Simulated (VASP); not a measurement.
# In16CO24 (a cell with a defect) in VASP: a series of runs

The runs below take In16CO24 (a cell with a defect) through single point, with PBE.

Program: VASP 6.6.1. These are calculated values, not measurements. Logs are shortened: lines on timing, memory, paths and dates and some standing lists are left out, and cuts for length are marked.

**1. The cell of the first run**

The cell holds a defect, 41 atoms: a = 8.910 Å, b = 8.910 Å, c = 8.910 Å, α = 109.47°, β = 109.47°, γ = 109.47°.

**2. Single point, PBE**

Input file INCAR:

```
PREC = Accurate
ENCUT = 520
EDIFF = 1E-6
ISMEAR = -1
SIGMA = 0.01
LREAL = Auto
LASPH = True
NELM = 120
ALGO = Normal
ISIF = 2
LWAVE = False
LCHARG = False
GGA = PE
NBANDS = 204
GGA_COMPAT = False
```

Input file KPOINTS:

```
Automatic mesh
0
Gamma
  1 1 1
  0.25 0.25 0.25
```

Input file POSCAR:

```
In16CO24
1.0
   -5.1442825100      5.1442825100      5.1442825100
    5.1442825100     -5.1442825100      5.1442825100
    5.1442825100      5.1442825100     -5.1442825100
In O C
16 24 1
Direct
    0.3206676532      0.5936776400      0.7805495698
    0.7369239525      0.4730188312      0.2645670212
    0.0101726528      0.5041848878      0.0076878554
   -0.0120742786     -0.0520393271      0.4748954777
    0.7723282095      0.2847112298      0.5404433941
    0.2700449474      0.7254016460      0.4738976709
    0.7989248242      0.0313506305      0.7519897075
    0.2317280394      0.9732803341      0.2511983931
    0.5399757876      0.7501748772      0.2849173810
    0.7618054592      0.7910039917      0.0274497949
    0.5237974382      0.0288582518      0.0175124519
    0.5070039398      0.4955680399      0.5002858018
    0.2685224805      0.2326355517      0.9678468261
    0.4996912582      0.2531546426      0.7250991742
    0.9920217232      0.2560834280      0.2270257315
    0.0419941944      0.7588983483      0.7911343306
    0.5502109370      0.7711799444      0.5496060907
    0.7818574295      0.5477160312      0.5406762740
    0.5431312325      0.2657120789      0.9821601924
    0.7655117098      0.7095961376      0.2406888614
    0.2467769796      0.4722446707      0.4748717620
    0.2867857660      0.0267626243      0.0482499745
    0.4689774512      0.4690032080      0.2357052704
    0.9684975486      0.7313959707      0.9956217393
    0.7657456589      0.2409967760      0.2861455406
    0.9841922542      0.5209707077      0.2487879500
    0.2583002581      0.9773342522      0.5231318449
    0.0571013546      0.2757632376      0.0136690588
    0.0435266725      0.5090916945      0.7743404434
    0.7375071242      1.0010718676      0.9565667302
    0.2837510376      0.7432120014      0.2330494093
    1.0044022641      0.9554742552      0.7235083790
    0.7488132684      0.2611179494      0.7749447065
    0.2851673673      0.8025759651      0.7419073491
    0.1392307865      0.2333449801      0.6015931267
    0.5272100618      0.8066105413      0.0644626339
    0.0167920405      0.0331444666      0.2565180854
    0.7708096304      0.0262617770      0.4905649126
    0.5603215792      0.5325766994      0.7756559816
    0.4824600895      0.2271520854      0.4613977742
    0.2441907103      0.3364058052      0.7693396489
```

Potentials or basis: VASP PAW PBE potentials, release 64 (In_d, O, C).

On the command line:

```bash
$ cat potpaw_PBE.64/In_d/POTCAR potpaw_PBE.64/O/POTCAR potpaw_PBE.64/C/POTCAR > POTCAR
$ mpirun -np 1 vasp_std > vasp.out
```

OUTCAR:

```text
PREC = Accurate
   ENCUT = 520
   EDIFF = 1E-6
   ISMEAR = -1
   LREAL = Auto
   LASPH = True
   NELM = 120
   ISIF = 2
   GGA = PE

 ion  position               nearest neighbor table
   1  0.321  0.594  0.781-  34 2.10  41 2.12  36 2.18  29 2.30  21 2.32  39 2.38  35 2.62  11 3.18
                            10 3.23   6 3.27  16 3.29  12 3.47   9 3.76  14 3.84   3 3.97   5 4.02
   2  0.737  0.473  0.265-  20 2.13  19 2.15  26 2.16  18 2.17  25 2.23  23 2.30  11 3.24  12 3.39
                             5 3.40  13 3.45   9 3.47  15 3.47   4 3.47  16 3.85   3 3.86   6 3.91
   3  0.010  0.504  0.008-  26 2.20  33 2.20  24 2.21  29 2.21  31 2.22  28 2.22   5 3.40  15 3.40
                             6 3.40   8 3.42  16 3.44   7 3.46  14 3.72   9 3.86   2 3.86  13 3.87
   4  0.988  0.948  0.475-  20 2.07  35 2.08  32 2.15  27 2.21  38 2.29  37 2.37  41 2.96   9 3.27
                            10 3.31   8 3.41   7 3.44   2 3.47  13 3.61   6 3.68  16 3.72  14 3.75
   5  0.772  0.285  0.540-  25 2.14  38 2.19  29 2.20  33 2.24  40 2.26  18 2.32  14 3.35   2 3.40
                             3 3.40   7 3.41  16 3.46  12 3.48  11 3.81  15 3.90   9 3.90   8 3.95
   6  0.270  0.725  0.474-  27 2.18  34 2.20  21 2.20  17 2.21  26 2.21  31 2.24   1 3.27   9 3.36
                            12 3.40   3 3.40  15 3.43   8 3.45   4 3.68  14 3.85   7 3.86   2 3.91
   7  0.799  0.031  0.752-  30 2.14  17 2.16  33 2.20  32 2.21  38 2.24  28 2.27   5 3.41   9 3.42
                            13 3.43   4 3.44   3 3.46  15 3.48  16 3.78  10 3.78  14 3.80   6 3.86
   8  0.232  0.973  0.251-  40 2.15  37 2.16  22 2.18  31 2.21  24 2.26  27 2.34  16 3.36   4 3.41
                             3 3.42  10 3.45   6 3.45  14 3.47  12 3.80  15 3.82  11 3.85   9 3.88
   9  0.540  0.750  0.285-  31 2.15  36 2.16  38 2.18  23 2.21  17 2.27  20 2.29   4 3.27   6 3.36
                             7 3.42  12 3.43   2 3.47  10 3.52   1 3.76  13 3.80   3 3.86   8 3.88
  10  0.762  0.791  0.027-  24 2.16  39 2.16  37 2.17  30 2.22  20 2.24  36 2.26   1 3.23   4 3.31
                            15 3.40   8 3.45  11 3.46   9 3.52   7 3.78  16 3.79  12 3.85   3 3.90
  11  0.524  0.029  0.018-  36 2.16  25 2.19  19 2.20  30 2.21  22 2.21  34 2.23   1 3.18   2 3.24
                            13 3.36  15 3.41  10 3.46  16 3.52  14 3.77   5 3.81   8 3.85   7 3.93
[... 32 lines left out ...]
  39  0.560  0.533  0.776-  10 2.16  14 2.21  12 2.22   1 2.38
  40  0.482  0.227  0.461-   8 2.15  12 2.22  14 2.23   5 2.26
  41  0.244  0.336  0.769-  35 1.24   1 2.12  13 2.24  14 2.72   4 2.96

  LATTYP: Found a body centered cubic cell.
 ALAT       =    10.2885650200

  Lattice vectors:

 A1 = (  -5.1442825100,   5.1442825100,   5.1442825100)
 A2 = (   5.1442825100,  -5.1442825100,   5.1442825100)
 A3 = (   5.1442825100,   5.1442825100,  -5.1442825100)

Analysis of symmetry for initial positions (statically):
=====================================================================
 Subroutine PRICEL returns:
 Original cell was already a primitive cell.

 Routine SETGRP: Setting up the symmetry group for a
 body centered cubic supercell.

 Subroutine GETGRP returns: Found  1 space group operations
 (whereof  1 operations were pure point group operations)
 out of a pool of 48 trial point group operations.

The static configuration has the point symmetry C_1 .

Analysis of symmetry for dynamics (positions and initial velocities):
=====================================================================
 Subroutine PRICEL returns:
 Original cell was already a primitive cell.

 Routine SETGRP: Setting up the symmetry group for a
 body centered cubic supercell.

 Subroutine GETGRP returns: Found  1 space group operations
 (whereof  1 operations were pure point group operations)
 out of a pool of 48 trial point group operations.

The dynamic configuration has the point symmetry C_1 .

 Subroutine INISYM returns: Found  1 space group operations
 (whereof  1 operations are pure point group operations),
 and found     1 'primitive' translations

----------------------------------------------------------------------------------------

                                     Primitive cell

  volume of cell :     544.5458

  direct lattice vectors                    reciprocal lattice vectors
    -5.144282510  5.144282510  5.144282510     0.000000000  0.097195284  0.097195284
     5.144282510 -5.144282510  5.144282510     0.097195284  0.000000000  0.097195284
     5.144282510  5.144282510 -5.144282510     0.097195284  0.097195284  0.000000000

  length of vectors
     8.910158676  8.910158676  8.910158676     0.137454889  0.137454889  0.137454889

  position of ions in fractional coordinates (direct lattice)
     0.320667653  0.593677640  0.780549570
     0.736923952  0.473018831  0.264567021
     0.010172653  0.504184888  0.007687855
     0.987925721  0.947960673  0.474895478
     0.772328210  0.284711230  0.540443394
     0.270044947  0.725401646  0.473897671
[... 33 lines left out ...]
     0.482460090  0.227152085  0.461397774
     0.244190710  0.336405805  0.769339649

  ion indices of the primitive-cell ions
   primitive index   ion index
                 1           1
                 2           2
                 3           3
                 4           4
                 5           5
                 6           6
[... 33 lines left out ...]
                40          40
                41          41

----------------------------------------------------------------------------------------

 KPOINTS: Automatic mesh

Automatic generation of k-mesh.
 Grid dimensions read from file:
 generate k-points for:    1    1    1

 Generating k-lattice:

  Cartesian coordinates                     Fractional coordinates (reciprocal lattice)
     0.000000000  0.097195284  0.097195284     1.000000000  0.000000000  0.000000000
     0.097195284  0.000000000  0.097195284     0.000000000  1.000000000  0.000000000
     0.097195284  0.097195284  0.000000000     0.000000000  0.000000000  1.000000000

  Length of vectors
     0.137454889  0.137454889  0.137454889

  Shift w.r.t. Gamma in fractional coordinates (k-lattice)
     0.250000000  0.250000000  0.250000000

 Subroutine IBZKPT returns following result:
 ===========================================

 Found      1 irreducible k-points:

 Following reciprocal coordinates:
            Coordinates               Weight
  0.250000  0.250000  0.250000      2.000000
   k-points           NKPTS =      1   k-points in BZ     NKDIM =      1   number of bands    NBANDS=    204
   number of dos      NEDOS =    301   number of ions     NIONS =     41
   total plane-waves  NPLWV = 343000
   dimension x,y,z NGX =    70 NGY =   70 NGZ =   70
   dimension x,y,z NGXF=   140 NGYF=  140 NGZF=  140
   ions per type =              16  24   1
   NGX,Y,Z   is equivalent  to a cutoff of  13.06, 13.06, 13.06 a.u.
   NGXF,Y,Z  is equivalent  to a cutoff of  26.12, 26.12, 26.12 a.u.
 SYSTEM =  unknown system
   PREC   = accura    normal or accurate (medium, high low for compatibility)
   ISTART =      0    job   : 0-new  1-cont  2-samecut
   ICHARG =      2    charge: 1-file 2-atom 10-const
   ISPIN  =      1    spin polarized calculation?
   LNONCOLLINEAR =      F non collinear calculations
   LSORBIT =      F    spin-orbit coupling
   LASPH  =      T    aspherical Exc in radial PAW
   ENCUT  =  520.0 eV  38.22 Ry    6.18 a.u.  16.57 16.57 16.57*2*pi/ulx,y,z
   NELM   =    120;   NELMIN=  2; NELMDL= -5     # of ELM steps
   EDIFF  = 0.1E-05   stopping-criterion for ELM
   LREAL  =      T    real-space projection
   EDIFFG = 0.1E-04   stopping-criterion for IOM
   NSW    =      0    number of steps for IOM
   IBRION =     -1    ionic relax: 0-MD 1-quasi-New 2-CG
   NFREE  =      0    steps in history (QN), initial steepest desc. (CG)
   ISIF   =      2    stress and relaxation
   ISYM   =      2    0-nonsym 1-usesym 2-fastsym
   POTIM  = 0.5000    time-step for ionic-motion
   TEBEG  =    0.0;   TEEND  =   0.0 temperature during run
   PSTRESS=    0.0 pullay stress
   NELECT =     356.0000    total number of electrons
   NUPDOWN=      -1.0000    fix difference up-down
   EMIN   =  10.00;   EMAX   =-10.00  energy-range for DOS
   EFERMI =   0.00;   METHOD = LEGACY
   ISMEAR =    -1;   SIGMA  =   0.01  broadening in eV -4-tet -1-fermi 0-gaus
   EFERMI_NEDOS =   21; number of points for ismear=-14 and -15
   IALGO  =     38    algorithm
   IMIX   =      4    mixing-type and parameters
     AMIX     =   0.40;   BMIX     =  1.00
     AMIX_MAG =   1.60;   BMIX_MAG =  1.00
  volume/ion in A,a.u.               =      13.28        89.63
  Fermi-wavevector in a.u.,A,eV,Ry     =   1.420845  2.685008 27.467447  2.018800
  Thomas-Fermi vector in A             =   2.541717
   LORBIT       =      0    0 simple, 1 ext, 2 COOP (PROOUT), +10 PAW based schemes
   GGA     = PE    functional components
   LHFCALC =     F    Hartree Fock is set to
   AEXX    =    0.0000 exact exchange contribution
   IVDW    =     0    specifies the selected vdW correction
   LEPSILON=     F    determine dielectric tensor
   LRPA    =     F    only Hartree local field effects (RPA)
 non-spin polarized calculation
  energy-cutoff  :      520.00
  volume of cell :      544.55
 maximum number of plane-waves:     14672
 NGX is ok and might be reduce to    70
   NGX = 33   NGY = 33   NGZ = 33

 number of electron     355.9999999 magnetization

 Free energy of the ion-electron system (eV)
  ---------------------------------------------------
  ext. energy  EPLUGINS =         0.00000000
  ---------------------------------------------------
  free energy    TOTEN  =      -226.98002695 eV

  energy without entropy =     -226.98002695  energy(sigma->0) =     -226.98002695

 E-fermi :   7.2561     XC(G=0): -10.8634

 val. band max:        7.0000817347   @ k =   0.2500   0.2500   0.2500
 cond. band min:       7.9291148892   @ k =   0.2500   0.2500   0.2500
 fundamental gap:      0.9290331545
 Fermi energy:         7.2561093663

 k-point     1 :       0.2500    0.2500    0.2500
  band No.  band energies     occupation
      1     -16.1404      2.00000
      2     -12.2743      2.00000
      3     -12.1950      2.00000
      4     -12.1360      2.00000
      5     -12.0412      2.00000
      6     -11.9223      2.00000
[... 182 lines left out ...]
    189      10.9385      0.00000
    190      10.9956      0.00000
 [bands above 190 left out]

------------------------ aborting loop because EDIFF is reached ----------------------------------------

  FORCE on cell =-STRESS in cart. coord.  units (eV):
  Direction    XX          YY          ZZ          XY          YZ          ZX
  --------------------------------------------------------------------------------------
  -------------------------------------------------------------------------------------
  Total       16.1783683     13.9621713     15.9170973      0.9026246      2.8974223      3.6178417
  in kB       47.6004300     41.0798758     46.8317115      2.6557264      8.5248739     10.6445112
  external PRESSURE =      45.1706724 kB  Pullay stress =       0.0000000 kB

 VOLUME and BASIS-vectors are now :
 -----------------------------------------------------------------------------
  energy-cutoff  :      520.00
  volume of cell :      544.55
      direct lattice vectors                 reciprocal lattice vectors
    -5.144282510  5.144282510  5.144282510     0.000000000  0.097195284  0.097195284
     5.144282510 -5.144282510  5.144282510     0.097195284  0.000000000  0.097195284
     5.144282510  5.144282510 -5.144282510     0.097195284  0.097195284  0.000000000

 POSITION                                       TOTAL-FORCE (eV/Angst)
 -----------------------------------------------------------------------------------
      5.41981      2.61093      0.68828        -0.159315     -0.089306     -0.218146
      0.00341      2.71861      4.86328         0.112306      0.007786      0.037580
      2.58089     -2.50179      2.60645        -0.032078      0.008680      0.155733
      2.23741      2.64859      7.51575        -0.062336     -0.100394      0.133652
      0.27175      5.28863      2.65752        -0.025590     -0.024046      0.119606
      4.78035      0.09538      2.68300         0.034237     -0.084503      0.101190
[... 33 lines left out ...]
      1.06018      3.68694      1.27689         0.006275     -0.012976      0.094908
      4.43208      3.48332     -0.97095         1.065034      0.837082     -0.026962
 -----------------------------------------------------------------------------------
    total drift:                                0.007602      0.006306      0.026625

  FREE ENERGIE OF THE ION-ELECTRON SYSTEM (eV)
  ---------------------------------------------------
  free  energy   TOTEN  =      -226.9800269481 eV

  energy  without entropy=     -226.9800269481  energy(sigma->0) =     -226.98002695
```

Wall time 7.2 min (1 thread of Intel Xeon 8259CL, shared host); peak memory 0.71 GiB.

Results:

```
Free energy            : -226.9800 eV
Pressure               : 4.5 GPa
Largest force          : 1.355 eV/Å
Band gap on the k mesh : 0.93 eV
```

Forces in eV/Å, atoms in the order of the input:
```
In  -0.159 -0.089 -0.218
In   0.112  0.008  0.038
In  -0.032  0.009  0.156
In  -0.062 -0.100  0.134
In  -0.026 -0.024  0.120
In   0.034 -0.085  0.101
In   0.044 -0.051  0.042
In  -0.035  0.031  0.005
In   0.014  0.035  0.003
In  -0.081  0.062 -0.070
In  -0.104 -0.016  0.019
In   0.080  0.118  0.134
In   0.162  0.362 -0.434
In   0.076 -0.121  0.127
In   0.095 -0.095 -0.083
In  -0.071  0.128 -0.048
O    0.119 -0.032  0.084
O    0.003  0.015  0.045
O   -0.697 -0.329 -0.275
O    0.075 -0.043  0.067
O   -0.073 -0.031  0.004
O   -0.006  0.130 -0.113
O    0.114  0.122 -0.004
O    0.006  0.033  0.059
O    0.034 -0.101 -0.058
O   -0.043 -0.027  0.027
O   -0.035 -0.134 -0.075
O    0.081 -0.023 -0.078
O   -0.255  0.197  0.100
O   -0.030  0.080  0.046
O   -0.031 -0.010  0.053
O    0.063 -0.022 -0.038
O    0.042  0.003  0.105
O   -0.114 -0.069 -0.011
O   -0.548 -0.854 -0.257
O   -0.129 -0.016 -0.047
O    0.278  0.053  0.045
O    0.077 -0.011  0.120
O   -0.050  0.073  0.107
O    0.006 -0.013  0.095
C    1.065  0.837 -0.027
```

Caveat: the k points lie up to 0.86 Å⁻¹ apart, too coarse for converged energies, forces and pressures; spin-orbit coupling is left out, which moves the levels of the heavy elements.

(Part 1 of 2 ends here.)
